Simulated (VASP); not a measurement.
**Rb: single point with LDA**

Crystal: Rb.

```
CELL_PARAMETERS angstrom
0.00000 4.85500 4.85500
4.85500 0.00000 4.85500
4.85500 4.85500 0.00000
ATOMIC_POSITIONS crystal
Rb 0.00000 0.00000 0.00000
Rb 0.25000 0.25000 0.25000
```

This isn't the form of Rb at room conditions, which is bcc.

- Program: VASP 6.6.1
- Task: single point
- Functional: LDA
- Potentials or basis: VASP PAW LDA potentials, release 64 (Rb_sv)
- Cutoff: 500 eV
- k mesh: 4 × 4 × 4
- Occupations: fermi-dirac, width 0.05 eV
- Spin: no spin polarisation

The pressure is 0.0 GPa and the band gap on the k mesh is zero (bands 9 and 10 overlap by 0.21 eV).

Levels at points of the mesh, in eV from the Fermi level:
| k point | band 7 | band 8 | band 9 | band 10 | band 11 | band 12 |
| --- | --- | --- | --- | --- | --- | --- |
| (0.00, 0.00, 0.00) | -13.36 | -13.36 | -1.84 | 2.03 | 2.03 | 2.03 |
| (0.50, 0.00, 0.00) | -13.35 | -13.35 | -0.77 | -0.09 | 1.67 | 1.67 |
| (0.50, 0.50, 0.00) | -13.33 | -13.33 | -0.06 | -0.06 | 0.98 | 0.98 |

Run time: 32 s on 1 thread of Intel Xeon 8481C, with other jobs on the host, peak memory 0.26 GiB.
